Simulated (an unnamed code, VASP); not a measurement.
**GdN: VASP beside the unnamed code**

File INCAR:

```
PREC = Accurate
ENCUT = 520
EDIFF = 1E-8
ISMEAR = -1
SIGMA = 0.05
LREAL = False
LASPH = True
NELM = 150
ALGO = Normal
ISIF = 2
LWAVE = False
LCHARG = False
ISPIN = 2
MAGMOM = 7 0
LORBIT = 11
LMAXMIX = 6
GGA = PE
LEFG = True
NBANDS = 22
```

Contents of KPOINTS:

```
regular mesh
0
Gamma
  15 15 15
```

The input POSCAR:

```
GdN
1.0
    0.0000000000      2.4917936937      2.4917936937
    2.4917936937      0.0000000000      2.4917936937
    2.4917936937      2.4917936937      0.0000000000
Gd N
1 1
Direct
    0.0000000000      0.0000000000      0.0000000000
    0.5000000000      0.5000000000      0.5000000000
```

Input for the unnamed code:

```yaml
crystal:
  lattice:
    - [0.0, 2.4917936937, 2.4917936937]
    - [2.4917936937, 0.0, 2.4917936937]
    - [2.4917936937, 2.4917936937, 0.0]
  atoms:
    - { symbol: Gd, position: [0.0, 0.0, 0.0], spin: 7.0 }
    - { symbol: "N", position: [0.5, 0.5, 0.5] }
magnetization:
  spin_polarized: true
kpoints:
  mp_grid: { grid: [15, 15, 15] }
  band_path:
    path:
      - [0.0, 0.0, 0.0]
      - [0.5, 0.0, 0.5]
      - [0.625, 0.25, 0.625]
      - [0.375, 0.375, 0.75]
      - [0.0, 0.0, 0.0]
      - [0.5, 0.5, 0.5]
      - [0.5, 0.25, 0.75]
      - [0.5, 0.0, 0.5]
    npoints: 8
scf:
  occupations: { method: fermi_dirac, width: 0.05 }
hamiltonian:
  xc: pbe
  pseudopotentials: { kind: paw }
output:
  forces: true
  stress: true
  eigenvalues: true
  efg: { contact_densities: true }
  populations: true
  bader: true
  dos: { projected: true, de: 0.2, e_range: [-14, 8] }
```

Alike in both runs: task electric field gradients; functional PBE; k mesh 15 × 15 × 15; occupations fermi-dirac, width 0.05 eV; collinear spin.

|  | VASP | unnamed code |
| --- | --- | --- |
| version | VASP 6.6.1 | unnamed code |
| potentials or method | VASP PAW PBE potentials, release 64 (Gd, N) | PAW with the unnamed code's default frozen-core files, scalar-relativistic |
| plane-wave cutoff (eV) | 520 | 420 |
| valence electrons in the cell | 23 | 23 |

|  | VASP | unnamed code | unnamed code less VASP |
| --- | --- | --- | --- |
| pressure (GPa) | 0.1 | 0.0 | -0.08 |
| net moment per atom (μB) | 3.50 | 3.50 | 0.000 |
| size of the moment on the site where the two differ most (μB) | 6.80 | 6.86 | +0.060 |

Site moments also hang on the region over which each program counts them. With one functional, cell and mesh, what is left measures potentials, basis and numerics.

Spin-orbit coupling is off throughout.
